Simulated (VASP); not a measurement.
# Mg2NCl (R-3m) in VASP: further runs, part 2 of 2

VASP 6.6.1. The steps go on from the part before.

### Step 3. Single point, PBE

Input file INCAR:

```
  ALGO = Normal
  EDIFF = 1E-6
  ENCUT = 520
  GGA = PE
  ISIF = 2
  ISMEAR = 0
  LASPH = T
  LCHARG = T
  LELF = T
  LREAL = F
  LVHAR = T
  LWAVE = F
  NBANDS = 16
  NELM = 60
  PREC = Accurate
  SIGMA = 0.02
```

Input file KPOINTS:

```
k-points
0
Gamma
  12 12 12
```

Input file POSCAR:

```
Mg2NCl
1.0
    1.6596678059      0.9582096545      6.0076557002
   -1.6596678059      0.9582096545      6.0076557002
    0.0000000000     -1.9164193090      6.0076557002
Mg N Cl
2 1 1
Direct
    0.2227882682      0.2227882682      0.2227882682
    0.7772117318      0.7772117318      0.7772117318
    0.5000000000      0.5000000000      0.5000000000
    0.0000000000      0.0000000000      0.0000000000
```

Potentials or basis: VASP PAW PBE potentials, release 64 (Mg, N, Cl).

The run is started by

```sh
> cat potpaw_PBE.64/Mg/POTCAR potpaw_PBE.64/N/POTCAR potpaw_PBE.64/Cl/POTCAR > POTCAR
> mpirun -np 1 vasp_std > vasp.out
```

OUTCAR:

```text
EDIFF = 1E-6
   ENCUT = 520
   GGA = PE
   ISIF = 2
   ISMEAR = 0
   LASPH = T
   LREAL = F
   NELM = 60
   PREC = Accurate

 ion  position               nearest neighbor table
   1  0.223  0.223  0.223-   3 2.17   3 2.17   3 2.17   4 2.76   4 2.76   4 2.76   2 2.79   2 2.79
                             2 2.79
   2  0.777  0.777  0.777-   3 2.17   3 2.17   3 2.17   4 2.76   4 2.76   4 2.76   1 2.79   1 2.79
                             1 2.79
   3  0.500  0.500  0.500-   1 2.17   2 2.17   1 2.17   1 2.17   2 2.17   2 2.17
   4  0.000  0.000  0.000-   2 2.76   1 2.76   2 2.76   2 2.76   1 2.76   1 2.76

  LATTYP: Found a trigonal (rhomboedric) cell.
 ALAT       =     6.3059170610
 COS(alpha) =     0.8614597949

  Lattice vectors:

 A1 = (   1.6596678059,   0.9582096545,   6.0076557002)
 A2 = (  -1.6596678059,   0.9582096545,   6.0076557002)
 A3 = (   0.0000000000,  -1.9164193090,   6.0076557002)

Analysis of symmetry for initial positions (statically):
=====================================================================
 Subroutine PRICEL returns:
 Original cell was already a primitive cell.

 Routine SETGRP: Setting up the symmetry group for a
 trigonal (rhombohedral) supercell.

 Subroutine GETGRP returns: Found 12 space group operations
 (whereof 12 operations were pure point group operations)
 out of a pool of 12 trial point group operations.

The static configuration has the point symmetry D_3d.

Analysis of symmetry for dynamics (positions and initial velocities):
=====================================================================
 Subroutine PRICEL returns:
 Original cell was already a primitive cell.

 Routine SETGRP: Setting up the symmetry group for a
 trigonal (rhombohedral) supercell.

 Subroutine GETGRP returns: Found 12 space group operations
 (whereof 12 operations were pure point group operations)
 out of a pool of 12 trial point group operations.

The dynamic configuration has the point symmetry D_3d.

 Subroutine INISYM returns: Found 12 space group operations
 (whereof 12 operations are pure point group operations),
 and found     1 'primitive' translations

----------------------------------------------------------------------------------------

                                     Primitive cell

  volume of cell :      57.3242

  direct lattice vectors                    reciprocal lattice vectors
     1.659667806  0.958209654  6.007655700     0.301265108  0.173935491  0.055484760
    -1.659667806  0.958209654  6.007655700    -0.301265108  0.173935491  0.055484760
     0.000000000 -1.916419309  6.007655700     0.000000000 -0.347870982  0.055484760

  length of vectors
     6.305917061  6.305917061  6.305917061     0.352268049  0.352268049  0.352268049

  position of ions in fractional coordinates (direct lattice)
     0.222788268  0.222788268  0.222788268
     0.777211732  0.777211732  0.777211732
     0.500000000  0.500000000  0.500000000
     0.000000000  0.000000000  0.000000000

  ion indices of the primitive-cell ions
   primitive index   ion index
                 1           1
                 2           2
                 3           3
                 4           4

----------------------------------------------------------------------------------------

 KPOINTS: k-points

Automatic generation of k-mesh.
 Grid dimensions read from file:
 generate k-points for:   12   12   12

 Generating k-lattice:

  Cartesian coordinates                     Fractional coordinates (reciprocal lattice)
     0.025105426  0.014494624  0.004623730     0.083333333 -0.000000000 -0.000000000
    -0.025105426  0.014494624  0.004623730    -0.000000000  0.083333333 -0.000000000
     0.000000000 -0.028989248  0.004623730    -0.000000000 -0.000000000  0.083333333

  Length of vectors
     0.029355671  0.029355671  0.029355671

  Shift w.r.t. Gamma in fractional coordinates (k-lattice)
     0.000000000  0.000000000  0.000000000

 Subroutine IBZKPT returns following result:
 ===========================================

 Found    189 irreducible k-points:

 Following reciprocal coordinates:
            Coordinates               Weight
  0.000000  0.000000  0.000000      1.000000
  0.083333 -0.000000 -0.000000      6.000000
  0.166667  0.000000 -0.000000      6.000000
  0.250000  0.000000  0.000000      6.000000
  0.333333  0.000000  0.000000      6.000000
  0.416667  0.000000  0.000000      6.000000
[... 16 lines left out ...]
  0.500000  0.166667 -0.000000     12.000000
 -0.416667  0.166667  0.000000     12.000000
 [... further k-points ...]
   k-points           NKPTS =    189   k-points in BZ     NKDIM =    189   number of bands    NBANDS=     16
   number of dos      NEDOS =    301   number of ions     NIONS =      4
   total plane-waves  NPLWV = 110592
   dimension x,y,z NGX =    48 NGY =   48 NGZ =   48
   dimension x,y,z NGXF=    96 NGYF=   96 NGZF=   96
   ions per type =               2   1   1
   NGX,Y,Z   is equivalent  to a cutoff of  12.65, 12.65, 12.65 a.u.
   NGXF,Y,Z  is equivalent  to a cutoff of  25.31, 25.31, 25.31 a.u.
 SYSTEM =  unknown system
   PREC   = accura    normal or accurate (medium, high low for compatibility)
   ISTART =      0    job   : 0-new  1-cont  2-samecut
   ICHARG =      2    charge: 1-file 2-atom 10-const
   ISPIN  =      1    spin polarized calculation?
   LNONCOLLINEAR =      F non collinear calculations
   LSORBIT =      F    spin-orbit coupling
   LASPH  =      T    aspherical Exc in radial PAW
   ENCUT  =  520.0 eV  38.22 Ry    6.18 a.u.  11.72 11.72 11.72*2*pi/ulx,y,z
   NELM   =     60;   NELMIN=  2; NELMDL= -5     # of ELM steps
   EDIFF  = 0.1E-05   stopping-criterion for ELM
   LREAL  =      F    real-space projection
[... 7 lines left out ...]
   TEBEG  =    0.0;   TEEND  =   0.0 temperature during run
   PSTRESS=    0.0 pullay stress
   NELECT =      16.0000    total number of electrons
   NUPDOWN=      -1.0000    fix difference up-down
   EMIN   =  10.00;   EMAX   =-10.00  energy-range for DOS
   EFERMI =   0.00;   METHOD = LEGACY
   ISMEAR =     0;   SIGMA  =   0.02  broadening in eV -4-tet -1-fermi 0-gaus
   EFERMI_NEDOS =   21; number of points for ismear=-14 and -15
   IALGO  =     38    algorithm
   IMIX   =      4    mixing-type and parameters
     AMIX     =   0.40;   BMIX     =  1.00
     AMIX_MAG =   1.60;   BMIX_MAG =  1.00
  volume/ion in A,a.u.               =      14.33        96.71
  Fermi-wavevector in a.u.,A,eV,Ry     =   1.069881  2.021782 15.573847  1.144645
  Thomas-Fermi vector in A             =   2.205574
   LORBIT       =      0    0 simple, 1 ext, 2 COOP (PROOUT), +10 PAW based schemes
   GGA     = PE    functional components
   LHFCALC =     F    Hartree Fock is set to
   AEXX    =    0.0000 exact exchange contribution
   IVDW    =     0    specifies the selected vdW correction
   LEPSILON=     F    determine dielectric tensor
   LRPA    =     F    only Hartree local field effects (RPA)
 non-spin polarized calculation
 Gauss-broadening in eV      SIGMA  =   0.02
  energy-cutoff  :      520.00
  volume of cell :       57.32
 maximum number of plane-waves:      1570
   NGX = 23   NGY = 23   NGZ = 23

 number of electron      16.0000000 magnetization

 Free energy of the ion-electron system (eV)
  ---------------------------------------------------
  ext. energy  EPLUGINS =         0.00000000
  ---------------------------------------------------
  free energy    TOTEN  =       -17.80494683 eV

  energy without entropy =      -17.80494683  energy(sigma->0) =      -17.80494683

 E-fermi :   4.1229     XC(G=0):  -9.9233

 val. band max:        4.0405939670   @ k =   0.0000   0.0000   0.0000
 cond. band min:       6.2431292314   @ k =   0.0000   0.0000   0.0000
 fundamental gap:      2.2025352644
 Fermi energy:         4.1228637341

 k-point     1 :       0.0000    0.0000    0.0000
  band No.  band energies     occupation
      1     -12.4788      2.00000
      2      -8.7015      2.00000
      3      -2.2356      2.00000
      4       1.6689      2.00000
      5       1.6689      2.00000
      6       3.0154      2.00000
[... 8 lines left out ...]
     15      14.3307      0.00000
     16      14.3307      0.00000
[... 420 lines left out ...]
  band No.  band energies     occupation
      1     -11.5372      2.00000
      2      -7.7311      2.00000
      3      -1.7503      2.00000
      4      -0.5758      2.00000
      5      -0.0102      2.00000
      6       0.5598      2.00000
[... 8 lines left out ...]
     15      15.0577      0.00000
     16      15.8371      0.00000

 [... further k-points ...]

------------------------ aborting loop because EDIFF is reached ----------------------------------------

  FORCE on cell =-STRESS in cart. coord.  units (eV):
  Direction    XX          YY          ZZ          XY          YZ          ZX
  --------------------------------------------------------------------------------------
  -------------------------------------------------------------------------------------
  Total       -0.1063932     -0.1063932     -0.1642239      0.0000000      0.0000000      0.0000000
  in kB       -2.9736260     -2.9736260     -4.5899613      0.0000000      0.0000000      0.0000000
  external PRESSURE =      -3.5124044 kB  Pullay stress =       0.0000000 kB

 VOLUME and BASIS-vectors are now :
 -----------------------------------------------------------------------------
  energy-cutoff  :      520.00
  volume of cell :       57.32
      direct lattice vectors                 reciprocal lattice vectors
     1.659667806  0.958209654  6.007655700     0.301265108  0.173935491  0.055484760
    -1.659667806  0.958209654  6.007655700    -0.301265108  0.173935491  0.055484760
     0.000000000 -1.916419309  6.007655700     0.000000000 -0.347870982  0.055484760

 POSITION                                       TOTAL-FORCE (eV/Angst)
 -----------------------------------------------------------------------------------
      0.00000      0.00000      4.01531         0.000000      0.000000     -0.052869
      0.00000      0.00000     14.00766         0.000000     -0.000000      0.052869
      0.00000      0.00000      9.01148         0.000000     -0.000000     -0.000000
      0.00000      0.00000      0.00000        -0.000000     -0.000000     -0.000000
 -----------------------------------------------------------------------------------
    total drift:                                0.000000      0.000000     -0.000000

  FREE ENERGIE OF THE ION-ELECTRON SYSTEM (eV)
  ---------------------------------------------------
  free  energy   TOTEN  =       -17.8049468297 eV

  energy  without entropy=      -17.8049468297  energy(sigma->0) =      -17.80494683
```

OSZICAR:

```text
N       E                     dE             d eps       ncg     rms          rms(c)
DAV:   1     0.533047444641E+02    0.53305E+02   -0.64928E+03  6048   0.839E+02
DAV:   2    -0.170675533952E+02   -0.70372E+02   -0.63219E+02  8680   0.159E+02
DAV:   3    -0.215065088858E+02   -0.44390E+01   -0.44193E+01  7704   0.416E+01
DAV:   4    -0.215345636643E+02   -0.28055E-01   -0.28051E-01  7744   0.389E+00
DAV:   5    -0.215348430768E+02   -0.27941E-03   -0.27940E-03  7824   0.385E-01    0.962E+00
DAV:   6    -0.179488420259E+02    0.35860E+01   -0.78833E+00  8064   0.222E+01    0.387E+00
DAV:   7    -0.179215212787E+02    0.27321E-01   -0.10412E+00  7192   0.590E+00    0.297E+00
DAV:   8    -0.178356707710E+02    0.85851E-01   -0.45947E-01  8632   0.446E+00    0.152E+00
DAV:   9    -0.178045077948E+02    0.31163E-01   -0.10734E-01  7552   0.197E+00    0.412E-01
DAV:  10    -0.178053471829E+02   -0.83939E-03   -0.73217E-03  7632   0.566E-01    0.129E-01
DAV:  11    -0.178049417877E+02    0.40540E-03   -0.77076E-04  8744   0.241E-01    0.562E-02
DAV:  12    -0.178049647429E+02   -0.22955E-04   -0.15957E-04  6656   0.787E-02    0.334E-02
DAV:  13    -0.178049470057E+02    0.17737E-04   -0.68665E-05  7984   0.486E-02    0.719E-03
DAV:  14    -0.178049468297E+02    0.17601E-06   -0.34060E-06  7416   0.135E-02
   1 F= -.17804947E+02 E0= -.17804947E+02  d E =-.125655E-11
```

stdout:

```text
POSCAR found type information on POSCAR MgN Cl
 POSCAR found :  3 types and       4 ions
 scaLAPACK will be used
 LDA part: xc-table for (Slater+PW92), standard interpolation
 POSCAR, INCAR and KPOINTS ok, starting setup
 FFT: planning ... GRIDC
 FFT: planning ... GRID_SOFT
 FFT: planning ... GRID
 WAVECAR not read
 entering main loop
```

Wall time 7 min (1 thread of Intel Xeon 6975P-C, shared host); peak memory 0.45 GiB.

What came out:

```
Free energy            : -17.8049 eV
Pressure               : -0.4 GPa
Largest force          : 0.053 eV/Å
Band gap on the k mesh : 2.20 eV
```

Forces in eV/Å, atoms in the order of the input:
```
Mg   0.000  0.000 -0.053
Mg   0.000  0.000  0.053
N    0.000  0.000  0.000
Cl   0.000  0.000  0.000
```

Stress tensor (GPa, compression positive):
```
-0.30  0.00  0.00
 0.00 -0.30  0.00
 0.00  0.00 -0.46
```

A k mesh can miss the band edges.

### Step 4. Relaxation of cell and atoms, PBE

Input file INCAR:

```
SYSTEM = Mg2NCl
  PREC = Accurate
  ENCUT = 600
  EDIFF = 1E-6
  ISMEAR = 0
  SIGMA = 0.02
  LREAL = .FALSE.
  LASPH = .TRUE.
  NELM = 80
  ALGO = Normal
  ISIF = 3
  LWAVE = .FALSE.
  LCHARG = .FALSE.
  GGA = PE
  IBRION = 2
  NSW = 100
  EDIFFG = -0.005
```

Input file KPOINTS:

```
regular mesh
0
G
  12 12 12
  0 0 0
```

Input file POSCAR:

```
Mg2NCl
1.0
    1.6606666161      0.9587863178      6.0029770000
   -1.6606666161      0.9587863178      6.0029770000
    0.0000000000     -1.9175726357      6.0029770000
Mg N Cl
2 1 1
Direct
    0.2228150000      0.2228150000      0.2228150000
    0.7771850000      0.7771850000      0.7771850000
    0.5000000000      0.5000000000      0.5000000000
    0.0000000000      0.0000000000      0.0000000000
```

The run is started by

```sh
> cat potpaw_PBE.64/Mg/POTCAR potpaw_PBE.64/N/POTCAR potpaw_PBE.64/Cl/POTCAR > POTCAR
> mpirun -np 1 vasp_std > vasp.out
```

Wall time 12 min (1 thread of Intel Xeon 6975P-C, shared host); peak memory 0.5 GiB.

The run converged. Its results:

| Property | Result |
| --- | --- |
| Free energy | -17.8071 eV |
| Relaxed volume | 14.27 Å³/atom |
| Relaxed cell | a = 6.293 Å, b = 6.293 Å, c = 6.293 Å, α = 30.55°, β = 30.55°, γ = 30.55° |
| Space group after relaxing (to 0.1 Å) | R-3m (No. 166) |
| Energy gained by relaxing | 0.1 meV/atom |
| Ionic steps | 3 |
| Pressure after relaxing | 0.0 GPa |
| Band gap on the k mesh | 2.25 eV |

Forces on the atoms (eV/Å):
```
Mg   0.000  0.000  0.003
Mg   0.000  0.000 -0.003
N    0.000  0.000  0.000
Cl   0.000  0.000  0.000
```

The path:
```tsv
step	energy change (eV)	largest force (eV/Å)	pressure (GPa)	volume (Å³)
1	0.0000	0.0587	-0.41	57.35
2	-0.0005	0.0126	0.08	57.05
3	-0.0005	0.0030	0.01	57.09
```

Final structure:
```yaml
crystal:
  lattice:
    - [1.65806, 0.95728, 5.99469]
    - [-1.65806, 0.95728, 5.99469]
    - [0.00000, -1.91456, 5.99469]
  atoms:
    - { symbol: Mg, position: [0.22268, 0.22268, 0.22268] }
    - { symbol: Mg, position: [0.77732, 0.77732, 0.77732] }
    - { symbol: N, position: [0.50000, 0.50000, 0.50000] }
    - { symbol: Cl, position: [0.00000, 0.00000, 0.00000] }
```

Levels at points of the mesh, in eV from the valence-band top:
| k point | band 6 | band 7 | band 8 | band 9 | band 10 | band 11 |
| --- | --- | --- | --- | --- | --- | --- |
| (0.00, 0.00, 0.00) | -1.01 | 0.00 | 0.00 | 2.25 | 5.39 | 8.39 |
| (0.50, 0.00, 0.00) | -3.15 | -1.45 | -0.78 | 4.40 | 5.83 | 6.34 |
| (0.50, 0.50, 0.00) | -2.99 | -0.79 | -0.72 | 3.23 | 4.01 | 5.50 |
| (0.50, 0.50, 0.50) | -2.34 | -0.03 | -0.03 | 4.52 | 4.90 | 7.15 |
